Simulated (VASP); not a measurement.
Input of a VASP 6.6.1 run:

INCAR

```
PREC     = Accurate       # precision mode
ENCUT    = 600            # plane-wave cutoff, eV
EDIFF    = 1E-6           # SCF threshold, eV
ISMEAR   = 0              # smearing method
SIGMA    = 0.01           # smearing width, eV
LREAL    = False          # projectors in reciprocal space
LASPH    = True           # aspherical terms in the spheres
NELM     = 120            # most SCF steps
ALGO     = Normal         # electronic algorithm
ISIF     = 2              # what is computed and relaxed
LWAVE    = False          # write WAVECAR
LCHARG   = True           # write CHGCAR
LELF     = True           # ELF
LVHAR    = True         
NBANDS   = 42             # bands
GGA_COMPAT= False
```

Contents of KPOINTS:

```
regular mesh
0
Gamma
  5 5 3
```

The input POSCAR:

```
KNaMg2F6
1.0
    4.0075810000      0.0000000000      0.0000000000
    0.0000000000      4.0075810000      0.0000000000
    0.0000000000      0.0000000000      7.9948700000
K Na Mg F
1 1 2 6
Direct
    0.5000000000      0.5000000000      0.5000000000
    0.5000000000      0.5000000000      0.0000000000
    0.0000000000      0.0000000000      0.2466330000
    0.0000000000      0.0000000000      0.7533670000
    0.5000000000      0.0000000000      0.2435200000
    0.5000000000      0.0000000000      0.7564800000
    0.0000000000      0.5000000000      0.7564800000
    0.0000000000      0.5000000000      0.2435200000
    0.0000000000      0.0000000000      0.0000000000
    0.0000000000      0.0000000000      0.5000000000
```

Potentials or basis: VASP PAW LDA potentials, release 64 (K_sv, Na_pv, Mg, F).

Command:

```console
$ cat potpaw_LDA.64/K_sv/POTCAR potpaw_LDA.64/Na_pv/POTCAR potpaw_LDA.64/Mg/POTCAR potpaw_LDA.64/F/POTCAR > POTCAR
$ mpirun -np 1 vasp_std > vasp.out
```

(1) Predict the band gap on the k mesh.

(2) Predict the pressure.

(3) What does it give for the largest force?

## Answers

(1) 6.08 eV (least direct gap 6.44 eV).

(2) -8.0 GPa.

(3) 0.055 eV/Å.

Caveat: the cell stands under tension.

Time and hardware: the LDA single point behind this (10 atoms in its input) needed 1.7 min on one MPI rank of Intel Xeon 8481C. The host was shared, so the time is rough.
